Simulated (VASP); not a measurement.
# SnO2 (R-3m) in VASP: notebook

SnO2 is run at these levels: PBE; tasks: single point.

Everything below comes from runs of VASP 6.6.1. Logs are shortened: lines on timing, memory, paths and dates and some standing lists are left out, and cuts for length are marked.

### 1 The cell of the first run

The structure is trigonal, space group R-3m (No. 166). The conventional cell has a = 3.234 Å, b = 3.234 Å, c = 14.755 Å, α = 90.00°, β = 90.00°, γ = 120.00°. Within 2.8 Å of Sn (site symmetry -3m) lie 6 O at 2.12 Å. O (site symmetry 3m) has 3 Sn at 2.12 Å and 3 O at 2.75 Å within 2.8 Å.

### 2 Single point, PBE

Contents of INCAR:

```
SYSTEM = SnO2
  PREC = Accurate
  ENCUT = 520
  EDIFF = 1E-7
  ISMEAR = 0
  SIGMA = 0.05
  LREAL = .FALSE.
  LASPH = .TRUE.
  NELM = 60
  ALGO = Normal
  ISIF = 2
  LWAVE = .FALSE.
  LCHARG = .TRUE.
  GGA = PE
  LELF = .TRUE.
  LVHAR = .TRUE.
  NBANDS = 20
```

Contents of KPOINTS:

```
Automatic mesh
0
G
  12 12 12
  0 0 0
```

Contents of POSCAR:

```
SnO2
1.0
    1.6167660720      0.9334403269      4.9182553763
   -1.6167660720      0.9334403269      4.9182553763
    0.0000000000     -1.8668806537      4.9182553763
Sn O
1 2
Direct
    0.5000000000      0.5000000000      0.5000000000
    0.2348826742      0.2348826742      0.2348826742
    0.7651173258      0.7651173258      0.7651173258
```

Potentials or basis: VASP PAW PBE potentials, release 64 (Sn_d, O).

On the command line:

```sh
$ cat potpaw_PBE.64/Sn_d/POTCAR potpaw_PBE.64/O/POTCAR > POTCAR
$ mpirun -np 1 vasp_std > vasp.out
```

OUTCAR:

```text
SYSTEM = SnO2
   PREC = Accurate
   ENCUT = 520
   EDIFF = 1E-7
   ISMEAR = 0
   LREAL = .FALSE.
   LASPH = .TRUE.
   NELM = 60
   ISIF = 2
   GGA = PE

 ion  position               nearest neighbor table
   1  0.500  0.500  0.500-   2 2.12   3 2.12   2 2.12   2 2.12   3 2.12   3 2.12
   2  0.235  0.235  0.235-   1 2.12   1 2.12   1 2.12
   3  0.765  0.765  0.765-   1 2.12   1 2.12   1 2.12

  LATTYP: Found a trigonal (rhomboedric) cell.
 ALAT       =     5.2606538873
 COS(alpha) =     0.8110943660

  Lattice vectors:

 A1 = (   1.6167660720,   0.9334403269,   4.9182553763)
 A2 = (  -1.6167660720,   0.9334403269,   4.9182553763)
 A3 = (   0.0000000000,  -1.8668806537,   4.9182553763)

Analysis of symmetry for initial positions (statically):
=====================================================================
 Subroutine PRICEL returns:
 Original cell was already a primitive cell.

 Routine SETGRP: Setting up the symmetry group for a
 trigonal (rhombohedral) supercell.

 Subroutine GETGRP returns: Found 12 space group operations
 (whereof 12 operations were pure point group operations)
 out of a pool of 12 trial point group operations.

The static configuration has the point symmetry D_3d.

Analysis of symmetry for dynamics (positions and initial velocities):
=====================================================================
 Subroutine PRICEL returns:
 Original cell was already a primitive cell.

 Routine SETGRP: Setting up the symmetry group for a
 trigonal (rhombohedral) supercell.

 Subroutine GETGRP returns: Found 12 space group operations
 (whereof 12 operations were pure point group operations)
 out of a pool of 12 trial point group operations.

The dynamic configuration has the point symmetry D_3d.

 Subroutine INISYM returns: Found 12 space group operations
 (whereof 12 operations are pure point group operations),
 and found     1 'primitive' translations

----------------------------------------------------------------------------------------

                                     Primitive cell

  volume of cell :      44.5344

  direct lattice vectors                    reciprocal lattice vectors
     1.616766072  0.933440327  4.918255376     0.309259335  0.178550960  0.067774710
    -1.616766072  0.933440327  4.918255376    -0.309259335  0.178550960  0.067774710
     0.000000000 -1.866880654  4.918255376     0.000000000 -0.357101920  0.067774710

  length of vectors
     5.260653887  5.260653887  5.260653887     0.363476537  0.363476537  0.363476537

  position of ions in fractional coordinates (direct lattice)
     0.500000000  0.500000000  0.500000000
     0.234882674  0.234882674  0.234882674
     0.765117326  0.765117326  0.765117326

  ion indices of the primitive-cell ions
   primitive index   ion index
                 1           1
                 2           2
                 3           3

----------------------------------------------------------------------------------------

 KPOINTS: Automatic mesh

Automatic generation of k-mesh.
 Grid dimensions read from file:
 generate k-points for:   12   12   12

 Generating k-lattice:

  Cartesian coordinates                     Fractional coordinates (reciprocal lattice)
     0.025771611  0.014879247  0.005647893     0.083333333 -0.000000000  0.000000000
    -0.025771611  0.014879247  0.005647893    -0.000000000  0.083333333  0.000000000
     0.000000000 -0.029758493  0.005647893    -0.000000000 -0.000000000  0.083333333

  Length of vectors
     0.030289711  0.030289711  0.030289711

  Shift w.r.t. Gamma in fractional coordinates (k-lattice)
     0.000000000  0.000000000  0.000000000

 Subroutine IBZKPT returns following result:
 ===========================================

 Found    189 irreducible k-points:

 Following reciprocal coordinates:
            Coordinates               Weight
  0.000000  0.000000  0.000000      1.000000
  0.083333  0.000000  0.000000      6.000000
  0.166667 -0.000000  0.000000      6.000000
  0.250000 -0.000000  0.000000      6.000000
  0.333333 -0.000000 -0.000000      6.000000
  0.416667 -0.000000  0.000000      6.000000
[... 16 lines left out ...]
  0.500000  0.166667  0.000000     12.000000
 -0.416667  0.166667  0.000000     12.000000
 [... further k-points ...]
   k-points           NKPTS =    189   k-points in BZ     NKDIM =    189   number of bands    NBANDS=     20
   number of dos      NEDOS =    301   number of ions     NIONS =      3
   total plane-waves  NPLWV =  64000
   dimension x,y,z NGX =    40 NGY =   40 NGZ =   40
   dimension x,y,z NGXF=    80 NGYF=   80 NGZF=   80
   ions per type =               1   2
   NGX,Y,Z   is equivalent  to a cutoff of  12.64, 12.64, 12.64 a.u.
   NGXF,Y,Z  is equivalent  to a cutoff of  25.28, 25.28, 25.28 a.u.
 SYSTEM =  SnO2
   PREC   = accura    normal or accurate (medium, high low for compatibility)
   ISTART =      0    job   : 0-new  1-cont  2-samecut
   ICHARG =      2    charge: 1-file 2-atom 10-const
   ISPIN  =      1    spin polarized calculation?
   LNONCOLLINEAR =      F non collinear calculations
   LSORBIT =      F    spin-orbit coupling
   LASPH  =      T    aspherical Exc in radial PAW
   ENCUT  =  520.0 eV  38.22 Ry    6.18 a.u.   9.78  9.78  9.78*2*pi/ulx,y,z
   NELM   =     60;   NELMIN=  2; NELMDL= -5     # of ELM steps
   EDIFF  = 0.1E-06   stopping-criterion for ELM
   LREAL  =      F    real-space projection
   EDIFFG = 0.1E-05   stopping-criterion for IOM
   NSW    =      0    number of steps for IOM
   IBRION =     -1    ionic relax: 0-MD 1-quasi-New 2-CG
   NFREE  =      0    steps in history (QN), initial steepest desc. (CG)
   ISIF   =      2    stress and relaxation
   ISYM   =      2    0-nonsym 1-usesym 2-fastsym
   POTIM  = 0.5000    time-step for ionic-motion
   TEBEG  =    0.0;   TEEND  =   0.0 temperature during run
   PSTRESS=    0.0 pullay stress
   NELECT =      26.0000    total number of electrons
   NUPDOWN=      -1.0000    fix difference up-down
   EMIN   =  10.00;   EMAX   =-10.00  energy-range for DOS
   EFERMI =   0.00;   METHOD = LEGACY
   ISMEAR =     0;   SIGMA  =   0.05  broadening in eV -4-tet -1-fermi 0-gaus
   EFERMI_NEDOS =   21; number of points for ismear=-14 and -15
   IALGO  =     38    algorithm
   IMIX   =      4    mixing-type and parameters
     AMIX     =   0.40;   BMIX     =  1.00
     AMIX_MAG =   1.60;   BMIX_MAG =  1.00
  volume/ion in A,a.u.               =      14.84       100.18
  Fermi-wavevector in a.u.,A,eV,Ry     =   1.368256  2.585628 25.471788  1.872124
  Thomas-Fermi vector in A             =   2.494236
   LORBIT       =      0    0 simple, 1 ext, 2 COOP (PROOUT), +10 PAW based schemes
   GGA     = PE    functional components
   LHFCALC =     F    Hartree Fock is set to
   AEXX    =    0.0000 exact exchange contribution
   IVDW    =     0    specifies the selected vdW correction
   LEPSILON=     F    determine dielectric tensor
   LRPA    =     F    only Hartree local field effects (RPA)
 non-spin polarized calculation
 Gauss-broadening in eV      SIGMA  =   0.05
  energy-cutoff  :      520.00
  volume of cell :       44.53
 maximum number of plane-waves:      1218
   NGX = 19   NGY = 19   NGZ = 19

 number of electron      26.0000000 magnetization

 Free energy of the ion-electron system (eV)
  ---------------------------------------------------
  ext. energy  EPLUGINS =         0.00000000
  ---------------------------------------------------
  free energy    TOTEN  =       -18.20083210 eV

  energy without entropy =      -18.20083210  energy(sigma->0) =      -18.20083210

 E-fermi :   3.2233     XC(G=0):  -9.8145

 val. band max:        3.0088462166   @ k =  -0.1667   0.2500   0.0833
 cond. band min:       5.0105280209   @ k =   0.0000   0.0000   0.0000
 fundamental gap:      2.0016818044
 Fermi energy:         3.2233342786

 k-point     1 :       0.0000    0.0000    0.0000
  band No.  band energies     occupation
      1     -16.9872      2.00000
      2     -16.7630      2.00000
      3     -16.7630      2.00000
      4     -16.5855      2.00000
      5     -16.5855      2.00000
      6     -14.9072      2.00000
[... 12 lines left out ...]
     19      20.1795      0.00000
     20      20.2000      0.00000

 k-point     2 :       0.0833    0.0000    0.0000
  band No.  band energies     occupation
      1     -16.9612      2.00000
      2     -16.8169      2.00000
      3     -16.7488      2.00000
      4     -16.5995      2.00000
      5     -16.5856      2.00000
      6     -14.8596      2.00000
[... 12 lines left out ...]
     19      18.5769      0.00000
     20      20.2392      0.00000

 k-point     3 :       0.1667   -0.0000    0.0000
  band No.  band energies     occupation
      1     -17.0030      2.00000
      2     -16.8564      2.00000
      3     -16.7144      2.00000
      4     -16.6229      2.00000
      5     -16.5810      2.00000
      6     -14.7108      2.00000
[... 12 lines left out ...]
     19      17.2707      0.00000
     20      20.3895      0.00000

 k-point     4 :       0.2500   -0.0000    0.0000
  band No.  band energies     occupation
      1     -17.1970      2.00000
      2     -16.7737      2.00000
      3     -16.6849      2.00000
      4     -16.6379      2.00000
      5     -16.5563      2.00000
      6     -14.4608      2.00000
[... 12 lines left out ...]
     19      16.3319      0.00000
     20      20.0301      0.00000

 k-point     5 :       0.3333   -0.0000   -0.0000
  band No.  band energies     occupation
      1     -17.3782      2.00000
      2     -16.7285      2.00000
      3     -16.6769      2.00000
      4     -16.6165      2.00000
      5     -16.5089      2.00000
      6     -14.1470      2.00000
[... 12 lines left out ...]
     19      15.7970      0.00000
     20      18.4130      0.00000

 k-point     6 :       0.4167   -0.0000    0.0000
  band No.  band energies     occupation
      1     -17.5011      2.00000
      2     -16.7285      2.00000
      3     -16.6787      2.00000
      4     -16.5731      2.00000
      5     -16.4659      2.00000
      6     -13.8631      2.00000
[... 12 lines left out ...]
     19      15.7189      0.00000
     20      17.1230      0.00000

 k-point     7 :       0.5000   -0.0000    0.0000
  band No.  band energies     occupation
      1     -17.5442      2.00000
      2     -16.7317      2.00000
      3     -16.6802      2.00000
      4     -16.5551      2.00000
      5     -16.4491      2.00000
      6     -13.7435      2.00000
[... 12 lines left out ...]
     19      16.1727      0.00000
     20      16.2453      0.00000
[... 277 lines left out ...]
 k-point    20 :       0.2500    0.1667   -0.0000
  band No.  band energies     occupation
      1     -17.0938      2.00000
      2     -16.8531      2.00000
      3     -16.6816      2.00000
      4     -16.6353      2.00000
      5     -16.5678      2.00000
      6     -14.5442      2.00000
[... 12 lines left out ...]
     19      16.5590      0.00000
     20      19.9475      0.00000

 k-point    21 :       0.3333    0.1667    0.0000
  band No.  band energies     occupation
      1     -17.2065      2.00000
      2     -16.8623      2.00000
      3     -16.6613      2.00000
      4     -16.6487      2.00000
      5     -16.5334      2.00000
      6     -14.2514      2.00000
[... 12 lines left out ...]
     19      16.3763      0.00000
     20      18.9023      0.00000

 k-point    22 :       0.4167    0.1667    0.0000
  band No.  band energies     occupation
      1     -17.3221      2.00000
      2     -16.8608      2.00000
      3     -16.6716      2.00000
      4     -16.6333      2.00000
      5     -16.5067      2.00000
      6     -13.8713      2.00000
[... 12 lines left out ...]
     19      16.4965      0.00000
     20      17.7577      0.00000

 k-point    23 :       0.5000    0.1667    0.0000
  band No.  band energies     occupation
      1     -17.4064      2.00000
      2     -16.8591      2.00000
      3     -16.6870      2.00000
      4     -16.5940      2.00000
      5     -16.5072      2.00000
      6     -13.5140      2.00000
[... 12 lines left out ...]
     19      16.6873      0.00000
     20      16.8941      0.00000

 k-point    24 :      -0.4167    0.1667    0.0000
  band No.  band energies     occupation
      1     -17.4367      2.00000
      2     -16.8590      2.00000
      3     -16.6929      2.00000
      4     -16.5647      2.00000
      5     -16.5214      2.00000
      6     -13.3605      2.00000
[... 12 lines left out ...]
     19      16.0707      0.00000
     20      17.0915      0.00000

 [... further k-points ...]

------------------------ aborting loop because EDIFF is reached ----------------------------------------

  FORCE on cell =-STRESS in cart. coord.  units (eV):
  Direction    XX          YY          ZZ          XY          YZ          ZX
  --------------------------------------------------------------------------------------
  -------------------------------------------------------------------------------------
  Total        0.2150962      0.2150962      0.0612182      0.0000000      0.0000000      0.0000000
  in kB        7.7383293      7.7383293      2.2023926      0.0000000      0.0000000      0.0000000
  external PRESSURE =       5.8930170 kB  Pullay stress =       0.0000000 kB

 VOLUME and BASIS-vectors are now :
 -----------------------------------------------------------------------------
  energy-cutoff  :      520.00
  volume of cell :       44.53
      direct lattice vectors                 reciprocal lattice vectors
     1.616766072  0.933440327  4.918255376     0.309259335  0.178550960  0.067774710
    -1.616766072  0.933440327  4.918255376    -0.309259335  0.178550960  0.067774710
     0.000000000 -1.866880654  4.918255376     0.000000000 -0.357101920  0.067774710

 POSITION                                       TOTAL-FORCE (eV/Angst)
 -----------------------------------------------------------------------------------
      0.00000      0.00000      7.37738         0.000000     -0.000000     -0.000000
      0.00000      0.00000      3.46564        -0.000000      0.000000      0.056126
      0.00000      0.00000     11.28913        -0.000000     -0.000000     -0.056126
 -----------------------------------------------------------------------------------
    total drift:                               -0.000000      0.000000     -0.000000

  FREE ENERGIE OF THE ION-ELECTRON SYSTEM (eV)
  ---------------------------------------------------
  free  energy   TOTEN  =       -18.2008320959 eV

  energy  without entropy=      -18.2008320959  energy(sigma->0) =      -18.20083210
```

It took 2.2 min on 1 thread of Intel Xeon 6975P-C (Granite Rapids), shared host; peak memory 0.33 GiB.

Results:

```yaml
Free_energy: -18.2008 eV
Pressure: 0.6 GPa
Largest_force: 0.056 eV/Å
Band_gap_on_the_k_mesh: 2.00 eV (least direct gap 2.18 eV)
```

Forces on the atoms (eV/Å):
```
Sn   0.000  0.000  0.000
O    0.000  0.000  0.056
O    0.000  0.000 -0.056
```

Caveat: spin-orbit coupling is left out, which moves the levels of the heavy elements. A k mesh can miss the band edges.

### 3 Single point, PBE

This run uses another cell than the first one, of 14.93 Å³/atom.

Contents of INCAR:

```
SYSTEM = SnO2
PREC     = Accurate       ! precision mode
ENCUT    = 520            ! plane-wave cutoff, eV
EDIFF    = 1E-6           ! SCF threshold, eV
ISMEAR   = 0              ! smearing method
SIGMA    = 0.05           ! smearing width, eV
LREAL    = .FALSE.        ! projectors in reciprocal space
LASPH    = .TRUE.         ! aspherical terms in the spheres
NELM     = 80             ! most SCF steps
ALGO     = Normal         ! electronic algorithm
ISIF     = 2              ! what is computed and relaxed
LWAVE    = .FALSE.        ! write WAVECAR
LCHARG   = .FALSE.        ! write CHGCAR
GGA      = PE             ! functional
NBANDS   = 20             ! bands
```

KPOINTS is that of step 2.

Contents of POSCAR:

```
SnO2
1.0
    1.6437000000      0.9489906375      4.7871000000
   -1.6437000000      0.9489906375      4.7871000000
    0.0000000000     -1.8979812749      4.7871000000
Sn O
1 2
Direct
    0.5000000000      0.5000000000      0.5000000000
    0.2348826742      0.2348826742      0.2348826742
    0.7651173258      0.7651173258      0.7651173258
```

Potentials or basis: VASP PAW PBE potentials, release 64 (Sn_d, O).

On the command line:

```sh
$ cat potpaw_PBE.64/Sn_d/POTCAR potpaw_PBE.64/O/POTCAR > POTCAR
$ mpirun -np 1 vasp_std > vasp.out
```

Run time: 2 min. Hardware: 1 thread of Intel Xeon 6975P-C (Granite Rapids), shared host; peak memory 0.34 GiB.

Results (log left out):

* Free energy: -18.1835 eV
* Pressure: -2.7 GPa
* Largest force: 0.081 eV/Å
* Band gap on the k mesh: 1.66 eV (least direct gap 1.81 eV)

Forces on the atoms (eV/Å):
```
Sn   0.000  0.000  0.000
O    0.000  0.000  0.081
O    0.000  0.000 -0.081
```

Stress tensor (GPa, compression positive):
```
-4.15  0.00  0.00
 0.00 -4.15  0.00
 0.00  0.00  0.22
```

Levels at points of the mesh, in eV from the valence-band top:
| k point | band 11 | band 12 | band 13 | band 14 | band 15 | band 16 |
| --- | --- | --- | --- | --- | --- | --- |
| (0.00, 0.00, 0.00) | -1.02 | -1.02 | -0.15 | 1.66 | 5.58 | 10.63 |
| (0.50, 0.00, 0.00) | -1.33 | -0.60 | -0.54 | 5.09 | 7.60 | 9.63 |
| (0.50, 0.50, 0.00) | -1.01 | -0.48 | -0.05 | 4.86 | 6.76 | 10.46 |
| (0.50, 0.50, 0.50) | -1.23 | -0.97 | -0.97 | 2.88 | 5.49 | 10.81 |

Caveat: spin-orbit coupling is left out, which moves the levels of the heavy elements. A k mesh can miss the band edges.

(Continued in part 2 of 2.)
